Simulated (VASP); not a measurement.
# ZrC (Fm-3m) in VASP: notebook

The runs below take ZrC through single point, relaxation of cell and atoms, with PBE.

All numbers are computed with VASP 6.6.1; they aren't measurements. Logs are shortened: lines on timing, memory, paths and dates and some standing lists are left out, and cuts for length are marked.

## (1) The cell of the first run

It takes space group Fm-3m (No. 225, cubic). Conventional cell: a = 4.709 Å, b = 4.709 Å, c = 4.709 Å, α = 90.00°, β = 90.00°, γ = 90.00°. Zr (site symmetry m-3m) has 6 C at 2.35 Å within 3.1 Å. C (site symmetry m-3m) has 6 Zr at 2.35 Å within 3.1 Å.

## (2) Single point, PBE

The input, INCAR:

```
SYSTEM = ZrC
PREC = Accurate
ENCUT = 600
EDIFF = 1E-6
ISMEAR = 0
SIGMA = 0.1
LREAL = .False.
LASPH = .True.
NELM = 120
ALGO = Normal
ISIF = 2
LWAVE = .False.
LCHARG = .False.
GGA = PE
NBANDS = 15
GGA_COMPAT = .False.
```

The input, KPOINTS:

```
Automatic mesh
0
Gamma
  16 16 16
  0 0 0
```

The input, POSCAR:

```
ZrC
1.0
    0.0000000000      2.3545667223      2.3545667223
    2.3545667223      0.0000000000      2.3545667223
    2.3545667223      2.3545667223      0.0000000000
Zr C
1 1
Direct
    0.5000000000      0.5000000000      0.5000000000
    0.0000000000      0.0000000000      0.0000000000
```

Potentials or basis: VASP PAW PBE potentials, release 64 (Zr_sv, C).

Launch:

```sh
> cat potpaw_PBE.64/Zr_sv/POTCAR potpaw_PBE.64/C/POTCAR > POTCAR
> mpirun -np 1 vasp_std > vasp.out
```

OUTCAR:

```text
SYSTEM = ZrC
   PREC = Accurate
   ENCUT = 600
   EDIFF = 1E-6
   ISMEAR = 0
   LREAL = .False.
   LASPH = .True.
   NELM = 120
   ISIF = 2
   GGA = PE

 ion  position               nearest neighbor table
   1  0.500  0.500  0.500-   2 2.35   2 2.35   2 2.35   2 2.35   2 2.35   2 2.35
   2  0.000  0.000  0.000-   1 2.35   1 2.35   1 2.35   1 2.35   1 2.35   1 2.35

  LATTYP: Found a face centered cubic cell.
 ALAT       =     4.7091334446

  Lattice vectors:

 A1 = (   0.0000000000,   2.3545667223,   2.3545667223)
 A2 = (   2.3545667223,   0.0000000000,   2.3545667223)
 A3 = (   2.3545667223,   2.3545667223,   0.0000000000)

Analysis of symmetry for initial positions (statically):
=====================================================================
 Subroutine PRICEL returns:
 Original cell was already a primitive cell.

 Routine SETGRP: Setting up the symmetry group for a
 face centered cubic supercell.

 Subroutine GETGRP returns: Found 48 space group operations
 (whereof 48 operations were pure point group operations)
 out of a pool of 48 trial point group operations.

The static configuration has the point symmetry O_h .

Analysis of symmetry for dynamics (positions and initial velocities):
=====================================================================
 Subroutine PRICEL returns:
 Original cell was already a primitive cell.

 Routine SETGRP: Setting up the symmetry group for a
 face centered cubic supercell.

 Subroutine GETGRP returns: Found 48 space group operations
 (whereof 48 operations were pure point group operations)
 out of a pool of 48 trial point group operations.

The dynamic configuration has the point symmetry O_h .

 Subroutine INISYM returns: Found 48 space group operations
 (whereof 48 operations are pure point group operations),
 and found     1 'primitive' translations

----------------------------------------------------------------------------------------

                                     Primitive cell

  volume of cell :      26.1074

  direct lattice vectors                    reciprocal lattice vectors
     0.000000000  2.354566722  2.354566722    -0.212353294  0.212353294  0.212353294
     2.354566722  0.000000000  2.354566722     0.212353294 -0.212353294  0.212353294
     2.354566722  2.354566722  0.000000000     0.212353294  0.212353294 -0.212353294

  length of vectors
     3.329860192  3.329860192  3.329860192     0.367806695  0.367806695  0.367806695

  position of ions in fractional coordinates (direct lattice)
     0.500000000  0.500000000  0.500000000
     0.000000000  0.000000000  0.000000000

  ion indices of the primitive-cell ions
   primitive index   ion index
                 1           1
                 2           2

----------------------------------------------------------------------------------------
[... 87 lines left out ...]
   IALGO  =     38    algorithm
   IMIX   =      4    mixing-type and parameters
     AMIX     =   0.40;   BMIX     =  1.00
     AMIX_MAG =   1.60;   BMIX_MAG =  1.00
  volume/ion in A,a.u.               =      13.05        88.09
  Fermi-wavevector in a.u.,A,eV,Ry     =   1.390573  2.627802 26.309498  1.933694
  Thomas-Fermi vector in A             =   2.514495
   LORBIT       =      0    0 simple, 1 ext, 2 COOP (PROOUT), +10 PAW based schemes
   GGA     = PE    functional components
   LHFCALC =     F    Hartree Fock is set to
   AEXX    =    0.0000 exact exchange contribution
   IVDW    =     0    specifies the selected vdW correction
   LEPSILON=     F    determine dielectric tensor
   LRPA    =     F    only Hartree local field effects (RPA)
 non-spin polarized calculation
 Gauss-broadening in eV      SIGMA  =   0.10
  energy-cutoff  :      600.00
  volume of cell :       26.11
 maximum number of plane-waves:       895
   NGX = 13   NGY = 13   NGZ = 13

 number of electron      16.0000000 magnetization

 Free energy of the ion-electron system (eV)
  ---------------------------------------------------
  ext. energy  EPLUGINS =         0.00000000
  ---------------------------------------------------
  free energy    TOTEN  =       -19.46311853 eV

  energy without entropy =      -19.46117972  energy(sigma->0) =      -19.46214912

 E-fermi :   9.5378     XC(G=0): -12.1058

 val. band max:        9.5297280523   @ k =   0.3125   0.2500   0.0000
 cond. band min:       9.5396858290   @ k =   0.4375   0.4375   0.0000
 fundamental gap:      0.0099577767
 Fermi energy:         9.5378144192

 k-point     1 :       0.0000    0.0000    0.0000
  band No.  band energies     occupation
      1     -38.5782      2.00000
      2     -16.2926      2.00000
      3     -16.2926      2.00000
      4     -16.2926      2.00000
      5      -1.7387      2.00000
      6      10.4817      0.00000
      7      10.4817      0.00000
      8      10.4817      0.00000
      9      10.6408      0.00000
     10      10.6408      0.00000
     11      10.6408      0.00000
     12      12.3450      0.00000
     13      12.3450      0.00000
     14      16.7928      0.00000
[... 401 lines left out ...]
      2     -16.3742      2.00000
      3     -16.3143      2.00000
      4     -16.2943      2.00000
      5      -1.5078      2.00000
      6       9.1599      2.00000
      7       9.3725      1.98061
      8       9.5175      1.22574
      9      10.7829      0.00000
     10      11.4004      0.00000
     11      11.4838      0.00000
     12      12.9645      0.00000
     13      13.8163      0.00000
     14      17.3015      0.00000
     15      20.6309      0.00000

 [... further k-points ...]

------------------------ aborting loop because EDIFF is reached ----------------------------------------

  FORCE on cell =-STRESS in cart. coord.  units (eV):
  Direction    XX          YY          ZZ          XY          YZ          ZX
  --------------------------------------------------------------------------------------
  -------------------------------------------------------------------------------------
  Total        0.0152919      0.0152919      0.0152919     -0.0000000     -0.0000000      0.0000000
  in kB        0.9384440      0.9384440      0.9384440     -0.0000000     -0.0000000      0.0000000
  external PRESSURE =       0.9384440 kB  Pullay stress =       0.0000000 kB

 VOLUME and BASIS-vectors are now :
 -----------------------------------------------------------------------------
  energy-cutoff  :      600.00
  volume of cell :       26.11
      direct lattice vectors                 reciprocal lattice vectors
     0.000000000  2.354566722  2.354566722    -0.212353294  0.212353294  0.212353294
     2.354566722  0.000000000  2.354566722     0.212353294 -0.212353294  0.212353294
     2.354566722  2.354566722  0.000000000     0.212353294  0.212353294 -0.212353294

 POSITION                                       TOTAL-FORCE (eV/Angst)
 -----------------------------------------------------------------------------------
      2.35457      2.35457      2.35457        -0.000000     -0.000000     -0.000000
      0.00000      0.00000      0.00000         0.000000      0.000000      0.000000
 -----------------------------------------------------------------------------------
    total drift:                                0.000000      0.000000      0.000000

  FREE ENERGIE OF THE ION-ELECTRON SYSTEM (eV)
  ---------------------------------------------------
  free  energy   TOTEN  =       -19.4631185330 eV

  energy  without entropy=      -19.4611797170  energy(sigma->0) =      -19.46214912
```

Wall time 2 min (1 thread of Intel Xeon 8259CL, shared host); peak memory 0.21 GiB.

What came out:

| Item | Value |
| --- | --- |
| Free energy | -19.4631 eV |
| Pressure | 0.1 GPa |
| Band gap on the k mesh | zero (bands 8 and 9 overlap by 1.30 eV) |

## (3) Relaxation of cell and atoms, PBE

This run uses another cell than the first one, of 12.98 Å³/atom.

The input, INCAR:

```
SYSTEM = ZrC
PREC = Accurate ; ENCUT = 600
EDIFF = 1E-7 ; ISMEAR = 0
SIGMA = 0.1 ; LREAL = .FALSE.
LASPH = .TRUE. ; NELM = 120
ALGO = Normal ; ISIF = 3
LWAVE = .FALSE. ; LCHARG = .FALSE.
GGA = PE ; IBRION = 2
NSW = 100 ; EDIFFG = -0.002
GGA_COMPAT = .FALSE. ; NELMIN = 4
```

The input, KPOINTS:

```
regular mesh
0
G
  16 16 16
  0 0 0
```

The input, POSCAR:

```
ZrC
1.0
    0.0000000000      2.3502110000      2.3502110000
    2.3502110000      0.0000000000      2.3502110000
    2.3502110000      2.3502110000      0.0000000000
Zr C
1 1
Direct
    0.5000000000      0.5000000000      0.5000000000
    0.0000000000      0.0000000000      0.0000000000
```

Potentials or basis: VASP PAW PBE potentials, release 64 (Zr_sv, C).

Launch:

```sh
> cat potpaw_PBE.64/Zr_sv/POTCAR potpaw_PBE.64/C/POTCAR > POTCAR
> mpirun -np 1 vasp_std > vasp.out
```

Run time: 4.4 min. Hardware: 1 thread of Intel Xeon 8259CL, shared host; peak memory 0.21 GiB.

The run converged. Its results:

```
Free energy                           : -19.4630 eV
Relaxed volume                        : 13.06 Å³/atom
Relaxed cell                          : a = 3.330 Å, b = 3.330 Å, c = 3.330 Å, α = 60.00°, β = 60.00°, γ = 60.00°
Space group after relaxing (to 0.1 Å) : Fm-3m (No. 225)
Energy gained by relaxing             : 0.3 meV/atom
Ionic steps                           : 3
Pressure after relaxing               : 0.0 GPa
Band gap on the k mesh                : zero (bands 8 and 9 overlap by 1.30 eV)
```

Step by step:
| step | energy change (eV) | largest force (eV/Å) | pressure (GPa) | volume (Å³) |
| --- | --- | --- | --- | --- |
| 1 | 0.0000 | 0.0000 | 1.35 | 25.96 |
| 2 | 0.0011 | 0.0000 | -2.12 | 26.37 |
| 3 | -0.0006 | 0.0000 | 0.01 | 26.12 |

Final structure:
```
Zr C
1.0
     0.00000    2.35489    2.35489
     2.35489    0.00000    2.35489
     2.35489    2.35489    0.00000
Zr C
1 1
Cartesian
  2.3549 2.3549 2.3549
  0.0000 0.0000 0.0000
```

Levels at points of the mesh, in eV from the Fermi level:
```tsv
k point	band 4	band 5	band 6	band 7	band 8	band 9	band 10	band 11	band 12
(0.00, 0.00, 0.00)	-25.83	-11.28	0.94	0.94	0.94	1.10	1.10	1.10	2.81
(0.50, 0.00, 0.00)	-25.91	-8.23	-5.26	-2.90	-2.90	4.48	4.48	5.31	6.51
(0.50, 0.50, 0.00)	-26.11	-10.11	-2.06	-1.73	0.06	0.06	4.43	5.63	5.63
```

PBE usually gives volumes a little too large and moduli too small. Zero-point motion and thermal expansion aren't in these numbers.
